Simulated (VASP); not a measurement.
# Mg in VASP: single point with PBE+D3(BJ)

Aim: the single point of Mg with PBE+D3(BJ).

Program: VASP 6.6.1. These are calculated values, not measurements. Logs are shortened: lines on timing, memory, paths and dates and some standing lists are left out, and cuts for length are marked.

**1. The cell of the first run**

The cell holds a slab with vacuum, 3 atoms: a = 3.091 Å, b = 3.091 Å, c = 29.991 Å, α = 90.00°, β = 90.00°, γ = 120.00°.

**2. Single point, PBE+D3(BJ)**

File INCAR:

```
PREC     = Accurate       # precision mode
ENCUT    = 520            # plane-wave cutoff, eV
EDIFF    = 1E-6           # SCF threshold, eV
ISMEAR   = 1              # smearing method
SIGMA    = 0.1            # smearing width, eV
LREAL    = False          # projectors in reciprocal space
LASPH    = True           # aspherical terms in the spheres
NELM     = 120            # most SCF steps
ALGO     = Normal         # electronic algorithm
ISIF     = 2              # what is computed and relaxed
LWAVE    = False          # write WAVECAR
LCHARG   = False          # write CHGCAR
LDIPOL   = True         
IDIPOL   = 3            
DIPOL    = 0.5 0.5 0.454
GGA      = PE             # functional
IVDW     = 12             # dispersion correction
NBANDS   = 10             # bands
GGA_COMPAT= False        
NELMDL   = -8
```

File KPOINTS:

```
regular mesh
0
Gamma
  12 12 1
```

File POSCAR:

```
Mg
1.0
    3.0912745964      0.0000000000      0.0000000000
   -1.5456372982      2.6771223306      0.0000000000
    0.0000000000      0.0000000000     29.9906306631
Mg
3
Direct
    0.6666666667      0.3333333333      0.3667812166
    0.3333333333      0.6666666667      0.4548989574
    0.6666666667      0.3333333333      0.5415946605
```

Potentials or basis: VASP PAW PBE potentials, release 64 (Mg).

Command:

```
$ cat potpaw_PBE.64/Mg/POTCAR > POTCAR
$ mpirun -np 1 vasp_std > vasp.out
```

OUTCAR:

```text
PREC = Accurate
   ENCUT = 520
   EDIFF = 1E-6
   ISMEAR = 1
   LREAL = False
   LASPH = True
   NELM = 120
   ISIF = 2
   GGA = PE
   IVDW = 12
   NELMDL = -8
 IVDW          = 12

 ion  position               nearest neighbor table
   1  0.667  0.333  0.367-   2 3.19   2 3.19   2 3.19
   2  0.333  0.667  0.455-   3 3.15   3 3.15   3 3.15   1 3.19   1 3.19   1 3.19
   3  0.667  0.333  0.542-   2 3.15   2 3.15   2 3.15

  LATTYP: Found a hexagonal cell.
 ALAT       =     3.0912745964
 C/A-ratio  =     9.7017038532

  Lattice vectors:

 A1 = (   3.0912745964,   0.0000000000,   0.0000000000)
 A2 = (  -1.5456372982,   2.6771223306,   0.0000000000)
 A3 = (   0.0000000000,   0.0000000000,  29.9906306631)

Analysis of symmetry for initial positions (statically):
=====================================================================
 Subroutine PRICEL returns:
 Original cell was already a primitive cell.

 Routine SETGRP: Setting up the symmetry group for a
 hexagonal supercell.

 Subroutine GETGRP returns: Found  6 space group operations
 (whereof  6 operations were pure point group operations)
 out of a pool of 24 trial point group operations.

The static configuration has the point symmetry C_3v.

Analysis of symmetry for dynamics (positions and initial velocities):
=====================================================================
 Subroutine PRICEL returns:
 Original cell was already a primitive cell.

 Routine SETGRP: Setting up the symmetry group for a
 hexagonal supercell.

 Subroutine GETGRP returns: Found  6 space group operations
 (whereof  6 operations were pure point group operations)
 out of a pool of 24 trial point group operations.

The dynamic configuration has the point symmetry C_3v.

 Subroutine INISYM returns: Found  6 space group operations
 (whereof  6 operations are pure point group operations),
 and found     1 'primitive' translations

----------------------------------------------------------------------------------------

                                     Primitive cell

  volume of cell :     248.1941

  direct lattice vectors                    reciprocal lattice vectors
     3.091274596  0.000000000  0.000000000     0.323491158  0.186767707  0.000000000
    -1.545637298  2.677122331  0.000000000     0.000000000  0.373535415  0.000000000
     0.000000000  0.000000000 29.990630663     0.000000000  0.000000000  0.033343747

  length of vectors
     3.091274596  3.091274596 29.990630663     0.373535415  0.373535415  0.033343747

  position of ions in fractional coordinates (direct lattice)
     0.666666667  0.333333333  0.366781217
     0.333333333  0.666666667  0.454898957
     0.666666667  0.333333333  0.541594661

[... 90 lines left out ...]
     AMIX     =   0.40;   BMIX     =  1.00
     AMIX_MAG =   1.60;   BMIX_MAG =  1.00
  volume/ion in A,a.u.               =      82.73       558.30
  Fermi-wavevector in a.u.,A,eV,Ry     =   0.473364  0.894527  3.048698  0.224073
  Thomas-Fermi vector in A             =   1.467072
   LORBIT       =      0    0 simple, 1 ext, 2 COOP (PROOUT), +10 PAW based schemes
   GGA     = PE    functional components
   LHFCALC =     F    Hartree Fock is set to
   AEXX    =    0.0000 exact exchange contribution
   IVDW    =    12    specifies the selected vdW correction
   LEPSILON=     F    determine dielectric tensor
   LRPA    =     F    only Hartree local field effects (RPA)
 non-spin polarized calculation
 Methfessel and Paxton  Order N= 1 SIGMA  =   0.10
  energy-cutoff  :      520.00
  volume of cell :      248.19
 maximum number of plane-waves:      6708
 NGX is ok and might be reduce to    24

 dipolmoment           0.000000      0.000000     -0.000771 electrons x Angstroem

 number of electron       6.0000000 magnetization

 dipolmoment           0.000000      0.000000      0.000178 electrons x Angstroem

 Free energy of the ion-electron system (eV)
  ---------------------------------------------------
  ext. energy  EPLUGINS =         0.00000000
  ---------------------------------------------------
  free energy    TOTEN  =        -3.90631950 eV

  energy without entropy =       -3.90878430  energy(sigma->0) =       -3.90714110

 E-fermi :  -2.0234     XC(G=0):  -2.8670

 val. band max:       -2.1310429710   @ k =   0.3333   0.3333   0.0000
 cond. band min:      -1.9688248578   @ k =   0.5000   0.0000   0.0000
 fundamental gap:      0.1622181131
 Fermi energy:        -2.0234234522

 k-point     1 :       0.0000    0.0000    0.0000
  band No.  band energies     occupation
      1      -8.7526      2.00000
      2      -7.4466      2.00000
      3      -5.3966      2.00000
      4      -3.1120      2.00000
      5      -0.5084     -0.00000
      6       1.1215      0.00000
      7       1.7175      0.00000
      8       2.1540      0.00000
      9       2.2431      0.00000
     10       3.2939      0.00000
[... 222 lines left out ...]
 k-point    19 :       0.3333    0.3333    0.0000
  band No.  band energies     occupation
      1      -2.1779      2.05122
      2      -2.1310      2.06267
      3      -1.8867     -0.06582
      4      -1.2694     -0.00000
      5      -1.0093     -0.00000
      6       0.2772      0.00000
      7       0.8012      0.00000
      8       1.8174      0.00000
      9       2.0403      0.00000
     10       3.2912      0.00000

------------------------ aborting loop because EDIFF is reached ----------------------------------------

 vacuum level on the upper side and lower side of the slab       (xc-potential included)        -0.012        -0.015

 Edisp (eV)   -0.64587

 E8    (eV) :    -0.2951

  FORCE on cell =-STRESS in cart. coord.  units (eV):
  Direction    XX          YY          ZZ          XY          YZ          ZX
  --------------------------------------------------------------------------------------
  -------------------------------------------------------------------------------------
  Total      -0.45824    -0.45824     0.33697     0.00000     0.00000     0.00000
  in kB      -2.95812    -2.95812     2.17524     0.00000     0.00000     0.00000
  external pressure =       -1.25 kB  Pullay stress =        0.00 kB

 VOLUME and BASIS-vectors are now :
 -----------------------------------------------------------------------------
  energy-cutoff  :      520.00
  volume of cell :      248.19
      direct lattice vectors                 reciprocal lattice vectors
     3.091274596  0.000000000  0.000000000     0.323491158  0.186767707  0.000000000
    -1.545637298  2.677122331  0.000000000     0.000000000  0.373535415  0.000000000
     0.000000000  0.000000000 29.990630663     0.000000000  0.000000000  0.033343747

 POSITION                                       TOTAL-FORCE (eV/Angst)
 -----------------------------------------------------------------------------------
      1.54564      0.89237     11.00000        -0.000000      0.000000     -0.031602
     -0.00000      1.78475     13.64271         0.000000      0.000000     -0.066838
      1.54564      0.89237     16.24277         0.000000      0.000000      0.098441
 -----------------------------------------------------------------------------------
    total drift:                                0.000000     -0.000000      0.000000

  FREE ENERGIE OF THE ION-ELECTRON SYSTEM (eV)
  ---------------------------------------------------
  free  energy   TOTEN  =        -4.5521900221 eV

  energy  without entropy=       -4.5546548192  energy(sigma->0) =       -4.55301162

 vacuum level on the upper side and lower side of the slab         1.817         1.815
```

OSZICAR:

```text
N       E                     dE             d eps       ncg     rms          rms(c)
DAV:   1     0.105353719607E+02    0.10535E+02   -0.17279E+03   380   0.374E+02
DAV:   2    -0.371488852511E+01   -0.14250E+02   -0.12760E+02   552   0.463E+01
DAV:   3    -0.405145875865E+01   -0.33657E+00   -0.31157E+00   462   0.780E+00
[... 16 lines left out ...]
DAV:  20    -0.390630883876E+01   -0.54950E-05   -0.36721E-07   446   0.132E-03    0.304E-04
DAV:  21    -0.390631656953E+01   -0.77308E-05   -0.28501E-07   408   0.931E-04    0.135E-04
DAV:  22    -0.390631804406E+01   -0.14745E-05   -0.19927E-08   400   0.356E-04    0.823E-05
DAV:  23    -0.390631909790E+01   -0.10538E-05   -0.19361E-08   374   0.266E-04    0.385E-05
DAV:  24    -0.390631950009E+01   -0.40219E-06   -0.92120E-09   366   0.171E-04
   1 F= -.45521900E+01 E0= -.45530116E+01  d E =0.246480E-02
```

stdout:

```text
POSCAR found type information on POSCAR Mg
 POSCAR found :  1 types and       3 ions
 scaLAPACK will be used
 LDA part: xc-table for (Slater+PW92), standard interpolation
 POSCAR, INCAR and KPOINTS ok, starting setup
 FFT: planning ... GRIDC
 FFT: planning ... GRID_SOFT
 FFT: planning ... GRID
 WAVECAR not read
 entering main loop
```

Run time: 2 min. Hardware: 1 thread of Intel Xeon 8481C, shared host; peak memory 0.35 GiB.

What came out:

```
Free energy                : -4.5522 eV
Largest force              : 0.098 eV/Å
Band gap on the k mesh     : zero (bands 3 and 4 overlap by 1.36 eV)
Dispersion energy per atom : -0.215 eV
```

Forces on the atoms (eV/Å):
```
Mg   0.000  0.000 -0.032
Mg   0.000  0.000 -0.067
Mg   0.000  0.000  0.098
```

The gap in the log of VASP goes by the Fermi energy; the results here count the filled bands.